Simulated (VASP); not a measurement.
# Ba2TeMo2 (P6/mmm) in VASP: single point with PBE

Aim: the single point of Ba2TeMo2 with PBE.

Everything below comes from runs of VASP 6.6.1. Logs are shortened: lines on timing, memory, paths and dates and some standing lists are left out, and cuts for length are marked.

### Step 1. The cell of the first run

It takes space group P6/mmm (No. 191, hexagonal). The conventional cell has a = 6.054 Å, b = 6.054 Å, c = 7.527 Å, α = 90.00°, β = 90.00°, γ = 120.00°. Within 4.6 Å of Ba (site symmetry -6m2) lie 3 Ba at 3.50 Å and 3 Te at 3.50 Å and 6 Mo at 4.47 Å. Te (site symmetry 6/mmm) has 2 Mo at 2.79 Å and 6 Ba at 3.50 Å within 3.7 Å. Mo (site symmetry 6mm) has 1 Mo at 1.94 Å within 2.6 Å.

The cell was generated, and may not be a known phase.

### Step 2. Single point, PBE

Input file INCAR:

```
SYSTEM = Ba2TeMo2
PREC     = Accurate       ! precision mode
ENCUT    = 500            ! plane-wave cutoff, eV
EDIFF    = 1E-6           ! SCF threshold, eV
ISMEAR   = 0              ! smearing method
SIGMA    = 0.2            ! smearing width, eV
LREAL    = .FALSE.        ! projectors in reciprocal space
LASPH    = .TRUE.         ! aspherical terms in the spheres
NELM     = 120            ! most SCF steps
ALGO     = Normal         ! electronic algorithm
ISIF     = 2              ! what is computed and relaxed
LWAVE    = .FALSE.        ! write WAVECAR
LCHARG   = .FALSE.        ! write CHGCAR
GGA      = PE             ! functional
NBANDS   = 35             ! bands
GGA_COMPAT= .FALSE.
```

Input file KPOINTS:

```
regular mesh
0
G
  4 4 3
  0 0 0
```

Input file POSCAR:

```
Ba2TeMo2
1.0
    6.0542359072      0.0000000000      0.0000000000
   -3.0271179536      5.2431220962      0.0000000000
    0.0000000000      0.0000000000      7.5265618463
Ba Te Mo
2 1 2
Direct
    0.3333333333      0.6666666667      0.5000000000
    0.6666666667      0.3333333333      0.5000000000
    0.0000000000      0.0000000000      0.5000000000
    0.0000000000      0.0000000000      0.8712299654
    0.0000000000      0.0000000000      0.1287700346
```

Potentials or basis: VASP PAW PBE potentials, release 64 (Ba_sv, Te, Mo_sv).

Launch:

```console
> cat potpaw_PBE.64/Ba_sv/POTCAR potpaw_PBE.64/Te/POTCAR potpaw_PBE.64/Mo_sv/POTCAR > POTCAR
> mpirun -np 1 vasp_std > vasp.out
```

OUTCAR:

```text
SYSTEM = Ba2TeMo2
   PREC = Accurate
   ENCUT = 500
   EDIFF = 1E-6
   ISMEAR = 0
   LREAL = .FALSE.
   LASPH = .TRUE.
   NELM = 120
   ISIF = 2
   GGA = PE

 ion  position               nearest neighbor table
   1  0.333  0.667  0.500-   3 3.50   2 3.50   2 3.50   3 3.50   3 3.50   2 3.50
   2  0.667  0.333  0.500-   1 3.50   3 3.50   1 3.50   3 3.50   3 3.50   1 3.50
   3  0.000  0.000  0.500-   4 2.79   5 2.79   1 3.50   2 3.50   2 3.50   1 3.50   2 3.50   1 3.50

   4  0.000  0.000  0.871-   5 1.94   3 2.79
   5  0.000  0.000  0.129-   4 1.94   3 2.79

  LATTYP: Found a hexagonal cell.
 ALAT       =     6.0542359072
 C/A-ratio  =     1.2431893903

  Lattice vectors:

 A1 = (   6.0542359072,   0.0000000000,   0.0000000000)
 A2 = (  -3.0271179536,   5.2431220962,   0.0000000000)
 A3 = (   0.0000000000,   0.0000000000,   7.5265618463)

Analysis of symmetry for initial positions (statically):
=====================================================================
 Subroutine PRICEL returns:
 Original cell was already a primitive cell.

 Routine SETGRP: Setting up the symmetry group for a
 hexagonal supercell.

 Subroutine GETGRP returns: Found 24 space group operations
 (whereof 24 operations were pure point group operations)
 out of a pool of 24 trial point group operations.

The static configuration has the point symmetry D_6h.

Analysis of symmetry for dynamics (positions and initial velocities):
=====================================================================
 Subroutine PRICEL returns:
 Original cell was already a primitive cell.

 Routine SETGRP: Setting up the symmetry group for a
 hexagonal supercell.

 Subroutine GETGRP returns: Found 24 space group operations
 (whereof 24 operations were pure point group operations)
 out of a pool of 24 trial point group operations.

The dynamic configuration has the point symmetry D_6h.

 Subroutine INISYM returns: Found 24 space group operations
 (whereof 24 operations are pure point group operations),
 and found     1 'primitive' translations

----------------------------------------------------------------------------------------

                                     Primitive cell

  volume of cell :     238.9164

  direct lattice vectors                    reciprocal lattice vectors
     6.054235907  0.000000000  0.000000000     0.165173610  0.095363028  0.000000000
[... 75 lines left out ...]
   EDIFF  = 0.1E-05   stopping-criterion for ELM
   LREAL  =      F    real-space projection
   EDIFFG = 0.1E-04   stopping-criterion for IOM
   NSW    =      0    number of steps for IOM
   IBRION =     -1    ionic relax: 0-MD 1-quasi-New 2-CG
   NFREE  =      0    steps in history (QN), initial steepest desc. (CG)
   ISIF   =      2    stress and relaxation
   ISYM   =      2    0-nonsym 1-usesym 2-fastsym
   POTIM  = 0.5000    time-step for ionic-motion
   TEBEG  =    0.0;   TEEND  =   0.0 temperature during run
   PSTRESS=    0.0 pullay stress
   NELECT =      54.0000    total number of electrons
   NUPDOWN=      -1.0000    fix difference up-down
   EMIN   =  10.00;   EMAX   =-10.00  energy-range for DOS
   EFERMI =   0.00;   METHOD = LEGACY
   ISMEAR =     0;   SIGMA  =   0.20  broadening in eV -4-tet -1-fermi 0-gaus
   EFERMI_NEDOS =   21; number of points for ismear=-14 and -15
   IALGO  =     38    algorithm
   IMIX   =      4    mixing-type and parameters
     AMIX     =   0.40;   BMIX     =  1.00
     AMIX_MAG =   1.60;   BMIX_MAG =  1.00
  volume/ion in A,a.u.               =      47.78       322.46
  Fermi-wavevector in a.u.,A,eV,Ry     =   0.997220  1.884472 13.530270  0.994447
  Thomas-Fermi vector in A             =   2.129361
   LORBIT       =      0    0 simple, 1 ext, 2 COOP (PROOUT), +10 PAW based schemes
   GGA     = PE    functional components
   LHFCALC =     F    Hartree Fock is set to
   AEXX    =    0.0000 exact exchange contribution
   IVDW    =     0    specifies the selected vdW correction
   LEPSILON=     F    determine dielectric tensor
   LRPA    =     F    only Hartree local field effects (RPA)
 non-spin polarized calculation
 Gauss-broadening in eV      SIGMA  =   0.20
  energy-cutoff  :      500.00
  volume of cell :      238.92
 maximum number of plane-waves:      6086
 NGX is ok and might be reduce to    48

 number of electron      53.9999995 magnetization

 Free energy of the ion-electron system (eV)
  ---------------------------------------------------
  ext. energy  EPLUGINS =         0.00000000
  ---------------------------------------------------
  free energy    TOTEN  =       -22.66460941 eV

  energy without entropy =      -22.48942870  energy(sigma->0) =      -22.57701905

 E-fermi :   2.7928     XC(G=0):  -7.6254

 val. band max:        2.7648043041   @ k =   0.2500   0.2500   0.3333
 cond. band min:       2.8177071287   @ k =   0.5000   0.0000   0.3333
 fundamental gap:      0.0529028246
 Fermi energy:         2.7928051222

 k-point     1 :       0.0000    0.0000    0.0000
  band No.  band energies     occupation
      1     -59.1221      2.00000
      2     -57.6044      2.00000
      3     -35.4162      2.00000
      4     -32.7908      2.00000
      5     -32.7908      2.00000
      6     -31.8514      2.00000
[... 293 lines left out ...]
     34       3.9638      0.00000
     35       4.1865      0.00000

------------------------ aborting loop because EDIFF is reached ----------------------------------------

  FORCE on cell =-STRESS in cart. coord.  units (eV):
  Direction    XX          YY          ZZ          XY          YZ          ZX
  --------------------------------------------------------------------------------------
  -------------------------------------------------------------------------------------
  Total        0.9360004      0.9360004      1.7843118      0.0000000      0.0000000      0.0000000
  in kB        6.2768346      6.2768346     11.9656250      0.0000000      0.0000000      0.0000000
  external PRESSURE =       8.1730981 kB  Pullay stress =       0.0000000 kB

 VOLUME and BASIS-vectors are now :
 -----------------------------------------------------------------------------
  energy-cutoff  :      500.00
  volume of cell :      238.92
      direct lattice vectors                 reciprocal lattice vectors
     6.054235907  0.000000000  0.000000000     0.165173610  0.095363028  0.000000000
    -3.027117954  5.243122096  0.000000000     0.000000000  0.190726056  0.000000000
     0.000000000  0.000000000  7.526561846     0.000000000  0.000000000  0.132862789

 POSITION                                       TOTAL-FORCE (eV/Angst)
 -----------------------------------------------------------------------------------
     -0.00000      3.49541      3.76328        -0.000000      0.000000     -0.000000
      3.02712      1.74771      3.76328         0.000000      0.000000     -0.000000
      0.00000      0.00000      3.76328         0.000000      0.000000     -0.000000
      0.00000      0.00000      6.55737        -0.000000      0.000000     -0.881675
      0.00000      0.00000      0.96920        -0.000000     -0.000000      0.881675
 -----------------------------------------------------------------------------------
    total drift:                                0.000000     -0.000000     -0.000000

  FREE ENERGIE OF THE ION-ELECTRON SYSTEM (eV)
  ---------------------------------------------------
  free  energy   TOTEN  =       -22.6646094109 eV

  energy  without entropy=      -22.4894286974  energy(sigma->0) =      -22.57701905
```

OSZICAR:

```text
N       E                     dE             d eps       ncg     rms          rms(c)
DAV:   1     0.435437011389E+03    0.43544E+03   -0.27378E+04   656   0.130E+03
DAV:   2     0.584600398971E+01   -0.42959E+03   -0.42052E+03   721   0.314E+02
DAV:   3    -0.225372412440E+02   -0.28383E+02   -0.28022E+02   813   0.720E+01
DAV:   4    -0.235934924420E+02   -0.10563E+01   -0.10452E+01   856   0.116E+01
DAV:   5    -0.236211230130E+02   -0.27631E-01   -0.27454E-01   808   0.161E+00    0.283E+01
DAV:   6    -0.228267013564E+02    0.79442E+00   -0.13864E+00   736   0.623E+00    0.154E+01
DAV:   7    -0.226735087756E+02    0.15319E+00   -0.97551E-01   653   0.513E+00    0.133E+00
DAV:   8    -0.226651016132E+02    0.84072E-02   -0.97731E-02   760   0.167E+00    0.436E-01
DAV:   9    -0.226638351375E+02    0.12665E-02   -0.13091E-02   701   0.594E-01    0.223E-01
DAV:  10    -0.226643958927E+02   -0.56076E-03   -0.15250E-03   712   0.208E-01    0.621E-02
DAV:  11    -0.226645007041E+02   -0.10481E-03   -0.11588E-04   725   0.477E-02    0.498E-02
DAV:  12    -0.226645881879E+02   -0.87484E-04   -0.99228E-05   560   0.367E-02    0.118E-02
DAV:  13    -0.226646060135E+02   -0.17826E-04   -0.22287E-05   621   0.187E-02    0.980E-03
DAV:  14    -0.226646083690E+02   -0.23556E-05   -0.28075E-06   592   0.531E-03    0.329E-03
DAV:  15    -0.226646093767E+02   -0.10076E-05   -0.23035E-06   496   0.542E-03    0.146E-03
DAV:  16    -0.226646094109E+02   -0.34267E-07   -0.12171E-07   376   0.136E-03
   1 F= -.22664609E+02 E0= -.22577019E+02  d E =-.175181E+00
```

It took 88 s on 1 thread of Intel Xeon 8481C, shared host; peak memory 0.37 GiB.

Results:

* Free energy: -22.6646 eV
* Pressure: 0.8 GPa
* Largest force: 0.882 eV/Å
* Band gap on the k mesh: zero (bands 27 and 28 overlap by 0.49 eV)

Forces in eV/Å, atoms in the order of the input:
```
Ba   0.000  0.000  0.000
Ba   0.000  0.000  0.000
Te   0.000  0.000  0.000
Mo   0.000  0.000 -0.882
Mo   0.000  0.000  0.882
```

Levels at points of the mesh, in eV from the Fermi level:
```
           k point  band 24  band 25  band 26  band 27  band 28  band 29  band 30  band 31
(0.00, 0.00, 0.00)    -1.49    -1.38    -1.38     0.06     0.06     0.53     0.53     0.72
(0.50, 0.00, 0.00)    -1.57    -1.26    -0.62    -0.49    -0.06     0.09     0.19     0.42
```

Caveat: atoms lie so close that the PAW spheres overlap strongly, which falsifies energies and pressures; spin-orbit coupling is left out, which moves the levels of the heavy elements.

The gap in the log of VASP goes by the Fermi energy; the results here count the filled bands.